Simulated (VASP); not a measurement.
Here is a VASP 6.6.1 calculation.

Contents of INCAR:

```
SYSTEM = MnHg
PREC = Accurate
ENCUT = 680
EDIFF = 1E-7
ISMEAR = 0
SIGMA = 0.1
LREAL = .False.
LASPH = .True.
NELM = 120
ALGO = Normal
ISIF = 3
LWAVE = .False.
LCHARG = .False.
GGA = PE
IBRION = 2
NSW = 80
EDIFFG = -0.01
GGA_COMPAT = .False.
NELMIN = 4
```

Contents of KPOINTS:

```
Automatic mesh
0
Gamma
  12 12 12
  0 0 0
```

File POSCAR:

```
MnHg
1.0
    3.2880000000      0.0000000000      0.0000000000
    0.0000000000      3.2880000000      0.0000000000
    0.0000000000      0.0000000000      3.3130000000
Mn Hg
1 1
Direct
    0.5000000000      0.5000000000      0.5000000000
    0.0000000000      0.0000000000      0.0000000000
```

Potentials or basis: VASP PAW PBE potentials, release 64 (Mn_sv, Hg_sv_GW).

Launch:

```bash
$ cat potpaw_PBE.64/Mn_sv/POTCAR potpaw_PBE.64/Hg_sv_GW/POTCAR > POTCAR
$ mpirun -np 1 vasp_std > vasp.out
```

What does it give for the relaxed volume?

15.55 Å³/atom.

Predict the space group after relaxing (to 0.1 Å).

Pm-3m (No. 221).

The path:
```csv
step,energy change (eV),largest force (eV/Å),pressure (GPa),volume (Å³)
1,0.0000,0.0000,-14.43,35.82
2,-0.0799,0.0000,19.53,28.09
3,-0.2458,0.0000,-0.29,31.17
4,-0.2458,0.0000,0.11,31.08
5,-0.2458,0.0000,-0.10,31.12
6,-0.2458,0.0000,-0.06,31.11
7,-0.2458,0.0000,-0.06,31.11
8,-0.2459,0.0000,-0.02,31.11
```

Caveat: spin-orbit coupling is left out, which moves the levels of the heavy elements; the run has no spin polarisation. Spin polarisation is off, so any magnetic state and its effect on volume and gap are missing.

The PBE cell relaxation behind this (2 atoms in its input) took 8.9 min (wall time) on one MPI rank of Intel Xeon 6975P-C (Granite Rapids). The host was shared with other jobs.
